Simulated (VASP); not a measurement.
# TiTe (F-43m) in VASP: single point with PBE-based screened hybrid with 25 % exact exchange

Aim: the single point of TiTe with PBE-based screened hybrid with 25 % exact exchange.

Program: VASP 6.6.1. These are calculated values, not measurements. Logs are shortened: lines on timing, memory, paths and dates and some standing lists are left out, and cuts for length are marked.

**1. The cell of the first run**

Symmetry: F-43m, No. 216, cubic system. Conventional cell: a = 6.207 Å, b = 6.207 Å, c = 6.207 Å, α = 90.00°, β = 90.00°, γ = 90.00°. Ti (site symmetry -43m) has 4 Te at 2.69 Å within 3.5 Å. Within 3.5 Å of Te (site symmetry -43m) lie 4 Ti at 2.69 Å.

**2. Single point, PBE-based screened hybrid with 25 % exact exchange**

Contents of POSCAR:

```
TiTe
1.0
    0.0000000000      3.1036843596      3.1036843596
    3.1036843596      0.0000000000      3.1036843596
    3.1036843596      3.1036843596      0.0000000000
Ti Te
1 1
Direct
    0.0000000000      0.0000000000      0.0000000000
    0.2500000000      0.2500000000      0.2500000000
```

Contents of INCAR.step1:

```
ALGO = Normal
EDIFF = 1E-5
ENCUT = 520
GGA = PE
ISIF = 2
ISMEAR = -1
LASPH = T
LCHARG = F
LREAL = F
LWAVE = T
NBANDS = 16
NELM = 100
PREC = Accurate
SIGMA = 0.05
```

Contents of INCAR.step2:

```
AEXX = 0.25
ALGO = Normal
EDIFF = 1E-6
ENCUT = 520
GGA = PE
HFSCREEN = 0.3
ISIF = 2
ISMEAR = -1
ISTART = 1
LASPH = T
LCHARG = F
LHFCALC = T
LREAL = F
LWAVE = F
NBANDS = 16
NELM = 100
PREC = Accurate
PRECFOCK = Normal
SIGMA = 0.05
```

Contents of KPOINTS:

```
k-points
0
Gamma
  4 4 4
```

Potentials or basis: VASP PAW PBE potentials, release 64 (Ti_sv, Te).

Started as:

```console
$ cat potpaw_PBE.64/Ti_sv/POTCAR potpaw_PBE.64/Te/POTCAR > POTCAR
$ cp INCAR.step1 INCAR
$ mpirun -np 1 vasp_std > vasp.out
$ cp INCAR.step2 INCAR
$ mpirun -np 1 vasp_std > vasp.out
```

OUTCAR:

```text
AEXX = 0.25
   EDIFF = 1E-6
   ENCUT = 520
   GGA = PE
   HFSCREEN = 0.3
   ISIF = 2
   ISMEAR = -1
   ISTART = 1
   LASPH = T
   LHFCALC = T
   LREAL = F
   NELM = 100
   PREC = Accurate
   PRECFOCK = Normal

 ion  position               nearest neighbor table
   1  0.000  0.000  0.000-   2 2.69   2 2.69   2 2.69   2 2.69
   2  0.250  0.250  0.250-   1 2.69   1 2.69   1 2.69   1 2.69

  LATTYP: Found a face centered cubic cell.
 ALAT       =     6.2073687192

  Lattice vectors:

 A1 = (   0.0000000000,   3.1036843596,   3.1036843596)
 A2 = (   3.1036843596,   0.0000000000,   3.1036843596)
 A3 = (   3.1036843596,   3.1036843596,   0.0000000000)

Analysis of symmetry for initial positions (statically):
=====================================================================
 Subroutine PRICEL returns:
 Original cell was already a primitive cell.

 Routine SETGRP: Setting up the symmetry group for a
 face centered cubic supercell.

 Subroutine GETGRP returns: Found 24 space group operations
 (whereof 24 operations were pure point group operations)
 out of a pool of 48 trial point group operations.

The static configuration has the point symmetry T_d .

Analysis of symmetry for dynamics (positions and initial velocities):
=====================================================================
 Subroutine PRICEL returns:
 Original cell was already a primitive cell.

 Routine SETGRP: Setting up the symmetry group for a
 face centered cubic supercell.

 Subroutine GETGRP returns: Found 24 space group operations
 (whereof 24 operations were pure point group operations)
 out of a pool of 48 trial point group operations.

The dynamic configuration has the point symmetry T_d .

 Subroutine INISYM returns: Found 24 space group operations
 (whereof 24 operations are pure point group operations),
 and found     1 'primitive' translations

----------------------------------------------------------------------------------------

                                     Primitive cell

  volume of cell :      59.7947

  direct lattice vectors                    reciprocal lattice vectors
     0.000000000  3.103684360  3.103684360    -0.161098856  0.161098856  0.161098856
     3.103684360  0.000000000  3.103684360     0.161098856 -0.161098856  0.161098856
     3.103684360  3.103684360  0.000000000     0.161098856  0.161098856 -0.161098856

  length of vectors
     4.389272515  4.389272515  4.389272515     0.279031404  0.279031404  0.279031404

  position of ions in fractional coordinates (direct lattice)
     0.000000000  0.000000000  0.000000000
     0.250000000  0.250000000  0.250000000

  ion indices of the primitive-cell ions
   primitive index   ion index
                 1           1
                 2           2

----------------------------------------------------------------------------------------

 KPOINTS: k-points

Automatic generation of k-mesh.
 Grid dimensions read from file:
 generate k-points for:    4    4    4

 Generating k-lattice:

  Cartesian coordinates                     Fractional coordinates (reciprocal lattice)
    -0.040274714  0.040274714  0.040274714     0.250000000  0.000000000  0.000000000
     0.040274714 -0.040274714  0.040274714     0.000000000  0.250000000  0.000000000
     0.040274714  0.040274714 -0.040274714     0.000000000  0.000000000  0.250000000

  Length of vectors
     0.069757851  0.069757851  0.069757851

  Shift w.r.t. Gamma in fractional coordinates (k-lattice)
     0.000000000  0.000000000  0.000000000

 Subroutine IBZKPT returns following result:
 ===========================================

 Found      8 irreducible k-points:

 Following reciprocal coordinates:
            Coordinates               Weight
  0.000000  0.000000  0.000000      1.000000
  0.250000  0.000000  0.000000      8.000000
  0.500000  0.000000  0.000000      4.000000
  0.250000  0.250000  0.000000      6.000000
  0.500000  0.250000  0.000000     24.000000
 -0.250000  0.250000  0.000000     12.000000
  0.500000  0.500000  0.000000      3.000000
 -0.250000  0.500000  0.250000      6.000000
   k-points           NKPTS =      8   k-points in BZ     NKDIM =     64   number of bands    NBANDS=     16
   number of dos      NEDOS =    301   number of ions     NIONS =      2
   total plane-waves  NPLWV =  46656
   dimension x,y,z NGX =    36 NGY =   36 NGZ =   36
   dimension x,y,z NGXF=    72 NGYF=   72 NGZF=   72
   ions per type =               1   1
   NGX,Y,Z   is equivalent  to a cutoff of  13.64, 13.64, 13.64 a.u.
   NGXF,Y,Z  is equivalent  to a cutoff of  27.27, 27.27, 27.27 a.u.
 SYSTEM =  unknown system
   PREC   = accura    normal or accurate (medium, high low for compatibility)
   ISTART =      1    job   : 0-new  1-cont  2-samecut
   ICHARG =      0    charge: 1-file 2-atom 10-const
   ISPIN  =      1    spin polarized calculation?
   LNONCOLLINEAR =      F non collinear calculations
   LSORBIT =      F    spin-orbit coupling
   LASPH  =      T    aspherical Exc in radial PAW
   ENCUT  =  520.0 eV  38.22 Ry    6.18 a.u.   8.16  8.16  8.16*2*pi/ulx,y,z
   NELM   =    100;   NELMIN=  2; NELMDL=  0     # of ELM steps
   EDIFF  = 0.1E-05   stopping-criterion for ELM
   LREAL  =      F    real-space projection
   EDIFFG = 0.1E-04   stopping-criterion for IOM
   NSW    =      0    number of steps for IOM
   IBRION =     -1    ionic relax: 0-MD 1-quasi-New 2-CG
   NFREE  =      0    steps in history (QN), initial steepest desc. (CG)
   ISIF   =      2    stress and relaxation
   ISYM   =      3    0-nonsym 1-usesym 2-fastsym
   POTIM  = 0.5000    time-step for ionic-motion
   TEBEG  =    0.0;   TEEND  =   0.0 temperature during run
   PSTRESS=    0.0 pullay stress
   NELECT =      18.0000    total number of electrons
   NUPDOWN=      -1.0000    fix difference up-down
   EMIN   =  10.00;   EMAX   =-10.00  energy-range for DOS
   EFERMI =   0.00;   METHOD = LEGACY
   ISMEAR =    -1;   SIGMA  =   0.05  broadening in eV -4-tet -1-fermi 0-gaus
   EFERMI_NEDOS =   21; number of points for ismear=-14 and -15
   IALGO  =     38    algorithm
   IMIX   =      1    mixing-type and parameters
     AMIX     =   0.40;   BMIX     =  1.00
     AMIX_MAG =   1.60;   BMIX_MAG =  1.00
  volume/ion in A,a.u.               =      29.90       201.76
  Fermi-wavevector in a.u.,A,eV,Ry     =   1.097181  2.073371 16.378765  1.203805
  Thomas-Fermi vector in A             =   2.233536
   LORBIT       =      0    0 simple, 1 ext, 2 COOP (PROOUT), +10 PAW based schemes
   GGA     = PE    functional components
   LHFCALC =     T    Hartree Fock is set to
   PRECFOCK=normal    Normal, Fast or Accurate (Low or Medium for compatibility)
   ENCUT4O =  -1.0   cutoff for four orbital integrals eV
   NKREDX  =     1    reduce k-point grid by
   NKREDY  =     1    reduce k-point grid by
   NKREDZ  =     1    reduce k-point grid by
   AEXX    =    0.2500 exact exchange contribution
   HFSCREEN=    0.3000 screening length (either q_TF or 0.3 A-1)
   HFSCREENC=   0.3000 screening length for correlation (either q_TF or 0.3 A-1)
   ENCUTFOCK=  -1.0 apply spherical cutoff to Coloumb kernel
   IVDW    =     0    specifies the selected vdW correction
   LEPSILON=     F    determine dielectric tensor
   LRPA    =     F    only Hartree local field effects (RPA)
 non-spin polarized calculation
  energy-cutoff  :      520.00
  volume of cell :       59.79
 maximum number of plane-waves:      1639
 NGX is ok and might be reduce to    36
  NGX = 28; NGY = 28; NGZ = 28

 number of electron      17.9999999 magnetization

 Free energy of the ion-electron system (eV)
  ---------------------------------------------------
  ext. energy  EPLUGINS =         0.00000000
  ---------------------------------------------------
  free energy    TOTEN  =       -12.98232390 eV

  energy without entropy =      -12.95348376  energy(sigma->0) =      -12.96790383

 E-fermi :   6.0853     XC(G=0):  -7.7563

 val. band max:        5.9529495683   @ k =  -0.2500   0.2500   0.0000
 cond. band min:       6.0890173314   @ k =   0.5000   0.0000   0.0000
 fundamental gap:      0.1360677631
 Fermi energy:         6.0852512818

 k-point     1 :       0.0000    0.0000    0.0000
  band No.  band energies     occupation
      1     -56.5056      2.00000
      2     -31.1734      2.00000
      3     -31.1734      2.00000
      4     -31.1734      2.00000
      5      -7.9188      2.00000
      6       2.0016      2.00000
[... 8 lines left out ...]
     15      11.3917      0.00000
     16      11.3917      0.00000

 k-point     2 :       0.2500    0.0000    0.0000
  band No.  band energies     occupation
      1     -56.5050      2.00000
      2     -31.1840      2.00000
      3     -31.1747      2.00000
      4     -31.1747      2.00000
      5      -7.5746      2.00000
      6       0.9686      2.00000
[... 8 lines left out ...]
     15      11.7756      0.00000
     16      12.1773      0.00000

 k-point     3 :       0.5000    0.0000    0.0000
  band No.  band energies     occupation
      1     -56.5043      2.00000
      2     -31.1944      2.00000
      3     -31.1761      2.00000
      4     -31.1761      2.00000
      5      -7.1807      2.00000
      6       0.1203      2.00000
[... 8 lines left out ...]
     15      12.4256      0.00000
     16      12.4256      0.00000

 k-point     4 :       0.2500    0.2500    0.0000
  band No.  band energies     occupation
      1     -56.5047      2.00000
      2     -31.1836      2.00000
      3     -31.1772      2.00000
      4     -31.1772      2.00000
      5      -7.4597      2.00000
      6       0.9182      2.00000
[... 8 lines left out ...]
     15      11.0867      0.00000
     16      13.4898      0.00000

 k-point     5 :       0.5000    0.2500    0.0000
  band No.  band energies     occupation
      1     -56.5040      2.00000
      2     -31.1911      2.00000
      3     -31.1817      2.00000
      4     -31.1786      2.00000
      5      -7.0652      2.00000
      6       0.4856      2.00000
[... 8 lines left out ...]
     15      11.9761      0.00000
     16      13.1800      0.00000

 k-point     6 :      -0.2500    0.2500    0.0000
  band No.  band energies     occupation
      1     -56.5043      2.00000
      2     -31.1884      2.00000
      3     -31.1823      2.00000
      4     -31.1761      2.00000
      5      -7.1971      2.00000
      6       0.6964      2.00000
[... 8 lines left out ...]
     15      11.5761      0.00000
     16      12.7951      0.00000

 k-point     7 :       0.5000    0.5000    0.0000
  band No.  band energies     occupation
      1     -56.5038      2.00000
      2     -31.1941      2.00000
      3     -31.1810      2.00000
      4     -31.1810      2.00000
      5      -6.9345      2.00000
      6       0.1790      2.00000
[... 8 lines left out ...]
     15      11.1102      0.00000
     16      16.1119      0.00000

 k-point     8 :      -0.2500    0.5000    0.2500
  band No.  band energies     occupation
      1     -56.5038      2.00000
      2     -31.1881      2.00000
      3     -31.1870      2.00000
      4     -31.1808      2.00000
      5      -6.9323      2.00000
      6       0.9946      2.00000
[... 8 lines left out ...]
     15      12.3464      0.00000
     16      12.8299      0.00000

------------------------ aborting loop because EDIFF is reached ----------------------------------------

  FORCE on cell =-STRESS in cart. coord.  units (eV):
  Direction    XX          YY          ZZ          XY          YZ          ZX
  --------------------------------------------------------------------------------------
  -------------------------------------------------------------------------------------
  Total       -0.0757063     -0.0757063     -0.0757063      0.0000000      0.0000000      0.0000000
  in kB       -2.0285223     -2.0285223     -2.0285223      0.0000000      0.0000000      0.0000000
  external PRESSURE =      -2.0285223 kB  Pullay stress =       0.0000000 kB

 VOLUME and BASIS-vectors are now :
 -----------------------------------------------------------------------------
  energy-cutoff  :      520.00
  volume of cell :       59.79
      direct lattice vectors                 reciprocal lattice vectors
     0.000000000  3.103684360  3.103684360    -0.161098856  0.161098856  0.161098856
     3.103684360  0.000000000  3.103684360     0.161098856 -0.161098856  0.161098856
     3.103684360  3.103684360  0.000000000     0.161098856  0.161098856 -0.161098856

 POSITION                                       TOTAL-FORCE (eV/Angst)
 -----------------------------------------------------------------------------------
      0.00000      0.00000      0.00000         0.000000      0.000000      0.000000
      1.55184      1.55184      1.55184        -0.000000     -0.000000     -0.000000
 -----------------------------------------------------------------------------------
    total drift:                                0.000002      0.000002     -0.000001

  FREE ENERGIE OF THE ION-ELECTRON SYSTEM (eV)
  ---------------------------------------------------
  free  energy   TOTEN  =       -12.9823238958 eV

  energy  without entropy=      -12.9534837641  energy(sigma->0) =      -12.96790383
```

Run time: 21 min. Hardware: 1 thread of AMD EPYC 7R13 (Zen 3), shared host; peak memory 0.29 GiB.

What came out:

* Free energy: -12.9823 eV
* Pressure: -0.2 GPa
* Band gap on the k mesh: zero (bands 9 and 10 overlap by 0.57 eV)

Caveat: the k points lie up to 0.44 Å⁻¹ apart, too coarse for converged energies and pressures of a metal; the PAW data sets were made with another functional, which shifts forces and pressure a little; spin-orbit coupling is left out, which moves the levels of the heavy elements.
